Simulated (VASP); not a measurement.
Wanted: the native input for a VASP 6.6.1 run.

```yaml
Task: single point
Functional: HSE06
Potentials_or_basis: VASP PAW PBE potentials, release 64 (Sn_d, Te)
Cutoff: 400 eV
k_mesh: 4 × 4 × 4
Occupations: fermi-dirac, width 0.02 eV
Spin: no spin polarisation
Dipole_correction: no
Grid_for_exact_exchange_PRECFOCK: Normal
Further_INCAR_settings: ALGO = Normal; EDIFF = 1e-06; NBANDS = 17
Share_of_exact_exchange: 0.25
Screening_parameter: 0.2079 1/Å
```

Crystal: SnTe.

```
CELL_PARAMETERS angstrom
0.00000 3.18933 3.18933
3.18933 0.00000 3.18933
3.18933 3.18933 0.00000
ATOMIC_POSITIONS crystal
Sn 0.00000 0.00000 0.00000
Te 0.50000 0.50000 0.50000
```

These files were run (other wordings do the same):

POSCAR

```
SnTe
1.0
    0.0000000000      3.1893301411      3.1893301411
    3.1893301411      0.0000000000      3.1893301411
    3.1893301411      3.1893301411      0.0000000000
Sn Te
1 1
Direct
    0.0000000000      0.0000000000      0.0000000000
    0.5000000000      0.5000000000      0.5000000000
```

INCAR.step1

```
SYSTEM = SnTe
PREC = Accurate ; ENCUT = 400
EDIFF = 1E-5 ; ISMEAR = -1
SIGMA = 0.02 ; LREAL = .False.
LASPH = .True. ; NELM = 120
ALGO = Normal ; ISIF = 2
LWAVE = .True. ; LCHARG = .False.
GGA = PE ; NBANDS = 17
GGA_COMPAT = .False.
```

INCAR.step2

```
SYSTEM = SnTe
PREC = Accurate ; ENCUT = 400
EDIFF = 1E-6 ; ISMEAR = -1
SIGMA = 0.02 ; LREAL = .False.
LASPH = .True. ; NELM = 120
ALGO = Normal ; ISIF = 2
LWAVE = .False. ; LCHARG = .False.
GGA = PE ; LHFCALC = .True.
HFSCREEN = 0.2079 ; PRECFOCK = Normal
ISTART = 1 ; NBANDS = 17
GGA_COMPAT = .False.
```

KPOINTS

```
Automatic mesh
0
Gamma
  4 4 4
  0 0 0
```

Potentials or basis: VASP PAW PBE potentials, release 64 (Sn_d, Te).

The run is started by

```sh
$ cat potpaw_PBE.64/Sn_d/POTCAR potpaw_PBE.64/Te/POTCAR > POTCAR
$ cp INCAR.step1 INCAR
$ mpirun -np 1 vasp_std > vasp.out
$ cp INCAR.step2 INCAR
$ mpirun -np 1 vasp_std > vasp.out
```

Results of the run:

```
Pressure               : -0.5 GPa
Band gap on the k mesh : 0.21 eV
```

Caveat: the k points lie up to 0.43 Å⁻¹ apart; the PAW data sets were made with another functional, which shifts forces and pressure a little; spin-orbit coupling is left out, which moves the levels of the heavy elements.

It took 9.6 min on 1 thread of Intel Xeon 8481C, with other jobs on the host, peak memory 0.28 GiB.
